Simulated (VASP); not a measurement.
# BaTiO3 (Amm2) in VASP: relaxation of shape and atoms at fixed volume with PBE

Aim: the relaxation of shape and atoms at fixed volume of BaTiO3 with PBE.

Everything below comes from runs of VASP 6.6.1. Logs are shortened: lines on timing, memory, paths and dates and some standing lists are left out, and cuts for length are marked.

## (1) The cell of the first run

The structure is orthorhombic, space group Amm2 (No. 38). Conventional cell: a = 3.923 Å, b = 5.650 Å, c = 5.680 Å, α = 90.00°, β = 90.00°, γ = 90.00°. Within 3.6 Å of Ba (site symmetry mm2) lie 12 O at 2.73 to 2.95 Å and 8 Ti at 3.38 to 3.52 Å. Within 2.4 Å of Ti (site symmetry mm2) lie 6 O at 1.84 to 2.17 Å. Within 2.6 Å of O (site symmetry mm2) lie 2 Ti at 1.97 Å. O (site symmetry m) has 2 Ti at 1.84 to 2.17 Å within 2.4 Å.

## (2) Relaxation of shape and atoms at fixed volume, PBE (12.59 Å³/atom)

Contents of INCAR:

```
SYSTEM = BaTiO3
PREC = Accurate ; ENCUT = 600
EDIFF = 1E-6 ; ISMEAR = 0
SIGMA = 0.02 ; LREAL = .False.
LASPH = .True. ; NELM = 100
ALGO = Normal ; ISIF = 4
LWAVE = .False. ; LCHARG = .False.
GGA = PE ; IBRION = 2
NSW = 50 ; EDIFFG = -0.01
```

Contents of KPOINTS:

```
regular mesh
0
Gamma
  8 8 8
  0 0 0
```

Contents of POSCAR:

```
BaTiO3
1.0
    3.9228056556      0.0000000000      0.0000000000
    0.0000000000      2.8247795746      2.8402241203
    0.0000000000     -2.8247795746      2.8402241203
Ba Ti O
1 1 3
Direct
    0.0000000000      0.0083011732      0.0083011732
    0.5000000000      0.5229401533      0.5229401533
    0.0000000000      0.4897315629      0.4897315629
    0.5000000000      0.4934957114      0.9817513992
    0.5000000000      0.9817513992      0.4934957114
```

Potentials or basis: VASP PAW PBE potentials, release 64 (Ba_sv, Ti_sv, O).

Launch:

```sh
$ cat potpaw_PBE.64/Ba_sv/POTCAR potpaw_PBE.64/Ti_sv/POTCAR potpaw_PBE.64/O/POTCAR > POTCAR
$ mpirun -np 1 vasp_std > vasp.out
```

OUTCAR:

```text
SYSTEM = BaTiO3
   PREC = Accurate
   ENCUT = 600
   EDIFF = 1E-6
   ISMEAR = 0
   LREAL = .False.
   LASPH = .True.
   NELM = 100
   ISIF = 4
   GGA = PE
   IBRION = 2
   NSW = 50
   EDIFFG = -0.01

 ion  position               nearest neighbor table
   1  0.000  0.008  0.008-   3 2.73   4 2.76   5 2.76   4 2.76   5 2.76   3 2.83   3 2.83   5 2.85
                             4 2.85   5 2.85   4 2.85   3 2.95   2 3.38   2 3.38   2 3.44   2 3.44
   2  0.500  0.523  0.523-   4 1.84   5 1.84   3 1.97   3 1.97   5 2.17   4 2.17   1 3.38   1 3.38
                             1 3.44   1 3.44   1 3.44   1 3.44   1 3.52   1 3.52
   3  0.000  0.490  0.490-   2 1.97   2 1.97   1 2.73   1 2.83   1 2.83   1 2.95
   4  0.500  0.493  0.982-   2 1.84   2 2.17   1 2.76   1 2.76   1 2.85   1 2.85
   5  0.500  0.982  0.493-   2 1.84   2 2.17   1 2.76   1 2.76   1 2.85   1 2.85

  LATTYP: Found a base centered orthorhombic cell.
 ALAT       =     5.6495591492
 B/A-ratio  =     1.0054675224
 C/A-ratio  =     0.6943560643

  Lattice vectors:

 A1 = (   0.0000000000,   2.8247795746,  -2.8402241203)
 A2 = (   0.0000000000,   2.8247795746,   2.8402241203)
 A3 = (   3.9228056556,   0.0000000000,   0.0000000000)

Analysis of symmetry for initial positions (statically):
=====================================================================
 Subroutine PRICEL returns:
 Original cell was already a primitive cell.

 Routine SETGRP: Setting up the symmetry group for a
 base centered orthorhombic supercell.

 Subroutine GETGRP returns: Found  4 space group operations
 (whereof  4 operations were pure point group operations)
 out of a pool of  8 trial point group operations.

The static configuration has the point symmetry C_2v.

Analysis of symmetry for dynamics (positions and initial velocities):
=====================================================================
 Subroutine PRICEL returns:
 Original cell was already a primitive cell.

 Routine SETGRP: Setting up the symmetry group for a
 base centered orthorhombic supercell.

 Subroutine GETGRP returns: Found  4 space group operations
 (whereof  4 operations were pure point group operations)
 out of a pool of  8 trial point group operations.

The dynamic configuration has the point symmetry C_2v.

 Subroutine INISYM returns: Found  4 space group operations
 (whereof  4 operations are pure point group operations),
 and found     1 'primitive' translations

----------------------------------------------------------------------------------------

                                     Primitive cell

  volume of cell :      62.9454

  direct lattice vectors                    reciprocal lattice vectors
     3.922805656  0.000000000  0.000000000     0.254919588  0.000000000  0.000000000
     0.000000000  2.824779575  2.840224120     0.000000000  0.177004962  0.176042446
     0.000000000 -2.824779575  2.840224120     0.000000000 -0.177004962  0.176042446

  length of vectors
     3.922805656  4.005777415  4.005777415     0.254919588  0.249643143  0.249643143

  position of ions in fractional coordinates (direct lattice)
     0.000000000  0.008301173  0.008301173
     0.500000000  0.522940153  0.522940153
     0.000000000  0.489731563  0.489731563
     0.500000000  0.493495711  0.981751399
     0.500000000  0.981751399  0.493495711

  ion indices of the primitive-cell ions
   primitive index   ion index
                 1           1
                 2           2
                 3           3
                 4           4
                 5           5

----------------------------------------------------------------------------------------

 KPOINTS: regular mesh

Automatic generation of k-mesh.
 Grid dimensions read from file:
 generate k-points for:    8    8    8

 Generating k-lattice:

  Cartesian coordinates                     Fractional coordinates (reciprocal lattice)
     0.031864948  0.000000000  0.000000000     0.125000000  0.000000000  0.000000000
     0.000000000  0.022125620  0.022005306     0.000000000  0.125000000  0.000000000
     0.000000000 -0.022125620  0.022005306     0.000000000  0.000000000  0.125000000

  Length of vectors
     0.031864948  0.031205393  0.031205393

  Shift w.r.t. Gamma in fractional coordinates (k-lattice)
     0.000000000  0.000000000  0.000000000

 Subroutine IBZKPT returns following result:
 ===========================================

 Found    105 irreducible k-points:

 Following reciprocal coordinates:
            Coordinates               Weight
  0.000000  0.000000  0.000000      1.000000
  0.125000  0.000000  0.000000      2.000000
  0.250000  0.000000  0.000000      2.000000
  0.375000  0.000000  0.000000      2.000000
  0.500000  0.000000  0.000000      1.000000
  0.000000  0.125000  0.000000      4.000000
[... 16 lines left out ...]
  0.250000  0.500000  0.000000      4.000000
  0.375000  0.500000  0.000000      4.000000
 [... further k-points ...]
   k-points           NKPTS =    105   k-points in BZ     NKDIM =    105   number of bands    NBANDS=     24
   number of dos      NEDOS =    301   number of ions     NIONS =      5
   total plane-waves  NPLWV =  32768
   dimension x,y,z NGX =    32 NGY =   32 NGZ =   32
   dimension x,y,z NGXF=    64 NGYF=   64 NGZF=   64
   ions per type =               1   1   3
   NGX,Y,Z   is equivalent  to a cutoff of  13.56, 13.28, 13.28 a.u.
   NGXF,Y,Z  is equivalent  to a cutoff of  27.12, 26.56, 26.56 a.u.
 SYSTEM =  BaTiO3
   PREC   = accura    normal or accurate (medium, high low for compatibility)
   ISTART =      0    job   : 0-new  1-cont  2-samecut
   ICHARG =      2    charge: 1-file 2-atom 10-const
   ISPIN  =      1    spin polarized calculation?
   LNONCOLLINEAR =      F non collinear calculations
   LSORBIT =      F    spin-orbit coupling
   LASPH  =      T    aspherical Exc in radial PAW
   ENCUT  =  600.0 eV  44.10 Ry    6.64 a.u.   7.83  8.00  8.00*2*pi/ulx,y,z
   NELM   =    100;   NELMIN=  2; NELMDL= -5     # of ELM steps
   EDIFF  = 0.1E-05   stopping-criterion for ELM
   LREAL  =      F    real-space projection
   EDIFFG = -.1E-01   stopping-criterion for IOM
   NSW    =     50    number of steps for IOM
   IBRION =      2    ionic relax: 0-MD 1-quasi-New 2-CG
   NFREE  =      1    steps in history (QN), initial steepest desc. (CG)
   ISIF   =      4    stress and relaxation
   ISYM   =      2    0-nonsym 1-usesym 2-fastsym
   POTIM  = 0.5000    time-step for ionic-motion
   TEBEG  =    0.0;   TEEND  =   0.0 temperature during run
   PSTRESS=    0.0 pullay stress
   NELECT =      40.0000    total number of electrons
   NUPDOWN=      -1.0000    fix difference up-down
   EMIN   =  10.00;   EMAX   =-10.00  energy-range for DOS
   EFERMI =   0.00;   METHOD = LEGACY
   ISMEAR =     0;   SIGMA  =   0.02  broadening in eV -4-tet -1-fermi 0-gaus
   EFERMI_NEDOS =   21; number of points for ismear=-14 and -15
   IALGO  =     38    algorithm
   IMIX   =      4    mixing-type and parameters
     AMIX     =   0.40;   BMIX     =  1.00
     AMIX_MAG =   1.60;   BMIX_MAG =  1.00
  volume/ion in A,a.u.               =      12.59        84.96
  Fermi-wavevector in a.u.,A,eV,Ry     =   1.407473  2.659739 26.952885  1.980981
  Thomas-Fermi vector in A             =   2.529729
   LORBIT       =      0    0 simple, 1 ext, 2 COOP (PROOUT), +10 PAW based schemes
   GGA     = PE    functional components
   LHFCALC =     F    Hartree Fock is set to
   AEXX    =    0.0000 exact exchange contribution
   IVDW    =     0    specifies the selected vdW correction
   LEPSILON=     F    determine dielectric tensor
   LRPA    =     F    only Hartree local field effects (RPA)
 conjugate gradient relaxation of ions
 non-spin polarized calculation
 Gauss-broadening in eV      SIGMA  =   0.02
  energy-cutoff  :      600.00
  volume of cell :       62.95
 maximum number of plane-waves:      2128
 NGX is ok and might be reduce to    32

--------------------------------------- Ionic step        1  -------------------------------------------

 number of electron      39.9999998 magnetization

 Free energy of the ion-electron system (eV)
  ---------------------------------------------------
  ext. energy  EPLUGINS =         0.00000000
  ---------------------------------------------------
  free energy    TOTEN  =       -39.92537021 eV

  energy without entropy =      -39.92537021  energy(sigma->0) =      -39.92537021

------------------------ aborting loop because EDIFF is reached ----------------------------------------

  FORCE on cell =-STRESS in cart. coord.  units (eV):
  Direction    XX          YY          ZZ          XY          YZ          ZX
  --------------------------------------------------------------------------------------
  -------------------------------------------------------------------------------------
  Total        4.2136713      4.2314266      4.0627850      0.0000000      0.0000000      0.0000000
  in kB      107.2524621    107.7043968    103.4118869      0.0000000      0.0000000      0.0000000
  external PRESSURE =     106.1229153 kB  Pullay stress =       0.0000000 kB
[... 297 lines left out ...]
  energy  without entropy=      -39.9419709258  energy(sigma->0) =      -39.94197093

--------------------------------------- Ionic step        9  -------------------------------------------

 number of electron      39.9999990 magnetization

 Free energy of the ion-electron system (eV)
  ---------------------------------------------------
  ext. energy  EPLUGINS =         0.00000000
  ---------------------------------------------------
  free energy    TOTEN  =       -39.94200484 eV

  energy without entropy =      -39.94200484  energy(sigma->0) =      -39.94200484

 E-fermi :   4.0533     XC(G=0): -11.3496

 val. band max:        3.9744741779   @ k =   0.5000   0.5000   0.5000
 cond. band min:       5.9834963949   @ k =   0.0000   0.0000   0.0000
 fundamental gap:      2.0090222170
 Fermi energy:         4.0533036028

 k-point     1 :       0.0000    0.0000    0.0000
  band No.  band energies     occupation
      1     -52.4456      2.00000
      2     -28.6974      2.00000
      3     -28.6964      2.00000
      4     -28.6702      2.00000
      5     -20.8141      2.00000
      6     -12.9564      2.00000
[... 637 lines left out ...]
     23       7.9853      0.00000
     24       8.9505      0.00000

 [... further k-points ...]

------------------------ aborting loop because EDIFF is reached ----------------------------------------

  FORCE on cell =-STRESS in cart. coord.  units (eV):
  Direction    XX          YY          ZZ          XY          YZ          ZX
  --------------------------------------------------------------------------------------
  -------------------------------------------------------------------------------------
  Total        3.3789356      3.3540002      3.3599733      0.0000000      0.0000000      0.0000000
  in kB       86.0055612     85.3708686     85.5229060      0.0000000      0.0000000      0.0000000
  external PRESSURE =      85.6331119 kB  Pullay stress =       0.0000000 kB
[... 20 lines left out ...]
  FREE ENERGIE OF THE ION-ELECTRON SYSTEM (eV)
  ---------------------------------------------------
  free  energy   TOTEN  =       -39.9420048372 eV

  energy  without entropy=      -39.9420048372  energy(sigma->0) =      -39.94200484

 reached required accuracy - stopping structural energy minimisation
```

Run time: 18 min. Hardware: 1 thread of Intel Xeon 8259CL, shared host; peak memory 0.34 GiB.

Results:

```yaml
Free_energy: -39.9420 eV
Energy_gained_by_relaxing: 3.3 meV/atom
Ionic_steps: 9
Pressure_after_relaxing: 8.6 GPa
Largest_force_after_relaxing: 0.007 eV/Å
Band_gap_on_the_k_mesh: 2.01 eV (least direct gap 2.28 eV)
```

Forces on the atoms (eV/Å):
```
Ba   0.000  0.000  0.001
Ti   0.000  0.000  0.001
O    0.000  0.000  0.007
O    0.000 -0.005 -0.005
O    0.000  0.005 -0.005
```

Step by step:
| step | energy change (eV) | largest force (eV/Å) | pressure (GPa) | volume (Å³) |
| --- | --- | --- | --- | --- |
| 1 | 0.0000 | 0.3914 | 10.61 | 62.95 |
| 2 | -0.0109 | 0.1004 | 9.43 | 62.95 |
| 3 | -0.0114 | 0.1075 | 9.15 | 62.95 |
| 4 | -0.0149 | 0.0903 | 8.91 | 62.95 |
| 5 | -0.0158 | 0.0808 | 8.75 | 62.95 |
| 6 | -0.0164 | 0.0375 | 8.66 | 62.95 |
| 7 | -0.0166 | 0.0174 | 8.60 | 62.95 |
| 8 | -0.0166 | 0.0177 | 8.59 | 62.95 |
| 9 | -0.0166 | 0.0066 | 8.56 | 62.95 |

Final structure:
```
Ba Ti O
1.0
     3.95581    0.00000    0.00000
     0.00000    2.81798    2.82333
     0.00000   -2.81798    2.82333
Ba Ti O
1 1 3
Direct
  0.00000 0.00408 0.00408
  0.50000 0.51543 0.51543
  0.00000 0.49321 0.49321
  0.50000 0.49490 0.98860
  0.50000 0.98860 0.49490
```

Levels at points of the mesh, in eV from the valence-band top:
```csv
k point,band 16,band 17,band 18,band 19,band 20,band 21,band 22,band 23,band 24
"(0.00, 0.00, 0.00)",-1.25,-1.14,-0.33,-0.33,-0.27,2.01,2.13,2.18,4.27
"(0.50, 0.00, 0.00)",-2.13,-1.78,-1.69,-0.97,-0.88,2.33,3.68,3.77,4.28
"(0.00, 0.50, 0.00)",-1.95,-1.88,-1.76,-0.84,-0.75,2.22,3.71,3.72,4.27
"(0.50, 0.50, 0.00)",-2.75,-1.70,-0.90,-0.89,-0.09,3.74,3.75,4.13,4.98
"(0.00, 0.50, 0.50)",-2.78,-1.66,-0.88,-0.85,-0.18,3.71,3.74,4.09,5.12
"(0.50, 0.50, 0.50)",-2.40,-2.39,-0.09,-0.01,0.00,4.34,4.36,4.42,6.69
```

Caveat: spin-orbit coupling is left out, which moves the levels of the heavy elements.
